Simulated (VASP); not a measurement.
A run of VASP 6.6.1 is set up as follows.

File INCAR:

```
  ALGO = Normal
  EDIFF = 1E-6
  ENCUT = 500
  GGA = PE
  GGA_COMPAT = F
  ISIF = 2
  ISMEAR = 0
  LASPH = T
  LCHARG = T
  LELF = T
  LREAL = F
  LVHAR = T
  LWAVE = F
  NBANDS = 40
  NELM = 120
  PREC = Accurate
  SIGMA = 0.2
```

Contents of KPOINTS:

```
k-points
0
Gamma
  4 4 4
```

POSCAR

```
YTl4
1.0
    0.0000000000      6.1459142709      4.4531997477
    3.1500977456      0.0000000000      4.4531997477
    3.1500977456      6.1459142709      0.0000000000
Y Tl
1 4
Direct
    0.5000000000      0.5000000000      0.5000000000
    0.8386102201      0.8386102201      0.1613897799
    0.1613897799      0.1613897799      0.8386102201
    0.5000000000      0.0000000000      0.0000000000
    0.0000000000      0.5000000000      0.5000000000
```

Potentials or basis: VASP PAW PBE potentials, release 64 (Y_sv, Tl_d).

Launch:

```console
$ cat potpaw_PBE.64/Y_sv/POTCAR potpaw_PBE.64/Tl_d/POTCAR > POTCAR
$ mpirun -np 1 vasp_std > vasp.out
```

**Question.** Estimate the band gap on the k mesh.

**Answer.** Zero (an odd number of electrons rules out a gap without spin polarisation).

**Question.** Estimate the largest force.

**Answer.** 0.026 eV/Å.

**Question.** Predict the pressure.

**Answer.** 0.0 GPa.

Stress tensor (GPa, compression positive):
```
-0.01  0.00  0.00
 0.00  0.10  0.00
 0.00  0.00  0.04
```

Caveat: spin-orbit coupling is left out, which moves the levels of the heavy elements.

Cost: the PBE single point behind this (5 atoms in its input) took 4 min of wall time on one MPI rank of Intel Xeon 8481C. The host was shared with other jobs, which can slow a run.
